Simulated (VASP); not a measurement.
Here is a VASP 6.6.1 calculation.

Contents of INCAR:

```
ALGO = Normal ; EDIFF = 1E-8
ENCUT = 520 ; GGA = PE
ISIF = 2 ; ISMEAR = -1
ISPIN = 2 ; LASPH = True
LCHARG = False ; LEFG = True
LORBIT = 11 ; LREAL = Auto
LWAVE = False ; MAGMOM = 0 0 0 0 0 0 0 0 0 0 0 0 0 0 0 0 0 0 0 0 0 0 0 0 0 0 0 0 0 0 0 0 0 0 0 0 0 0 0 0 0 0 0 0 0 0 0 0 0 0 0 0 0 0 0 0 0 0 0 0 0 0 0 0 0 0 0 0 0 0 0 0 0 0 0 0 0 0 0 0 0 0 0 0 0 0 0 0 0 0 0 0 0 0 0 0 0 0 0 0 0 0 0 0 0 0 0 0 0 0 0.03 0 0 0 0 0 0.01 0 0 0 0 0 0 0 0 0 0 0 0 0 0 0.01 0 0 0.03 0 0 0 0 0 0 0 0 0 0 0 0 0 0 0 0 0 0 0.01 0.01 0 0.1 0.25 0 0.01 0 0 0 0.01 0 0 0 0 0 0 0 0 0 0 0 0 0 0 0.01 0 0 0.26 0 0.01 0 0 0 0 0 0 0
NBANDS = 488 ; NCORE = 2
NELECT = 767.0 ; NELM = 150
NUPDOWN = 1.0 ; PREC = Accurate
SIGMA = 0.01
```

Contents of KPOINTS:

```
k-points
0
Gamma
  1 1 1
```

Contents of POSCAR:

```
Al95N95O
1.0
   12.5190278256      0.0000001155      0.0000000000
   -6.2595140128     10.8417960699      0.0000000000
    0.0000000000      0.0000000000     15.0522098894
Al N O
95 95 1
Direct
    0.1661466874      0.0829957356      0.1665866188
    0.0830292055      0.1665580396      0.3332250904
    0.1662658472      0.0834431775      0.5000300378
    0.0833224420      0.1669664167      0.6664060306
    0.1666197261      0.0835197523      0.8329421691
    0.0831555392      0.1667507166      0.9996968827
[... 183 lines left out ...]
    0.8333454856      0.9171541628      0.7941008416
    0.5704305073      0.3913278979      0.4534060546
```

Potentials or basis: VASP PAW PBE potentials, release 64 (Al, N, O).

Run with:

```bash
$ cat potpaw_PBE.64/Al/POTCAR potpaw_PBE.64/N/POTCAR potpaw_PBE.64/O/POTCAR > POTCAR
$ mpirun -np 8 vasp_std > vasp.out
```

Estimate the largest force.

0.021 eV/Å.

Caveat: the k points lie up to 0.58 Å⁻¹ apart; the cell carries a net charge on a neutralising background, which shifts energy and pressure; without QUAD_EFG the Cq values of the log hold for a quadrupole moment of 1 mb, not for the nuclei; the total moment is fixed, so each spin has its own Fermi level and the state may be an excited one.

Run time: the VASP run behind this (191 atoms in its input) needed 24 min of wall time on 8 MPI ranks of Intel Xeon Platinum 8488C (Sapphire Rapids). The host was shared, so the time is rough.
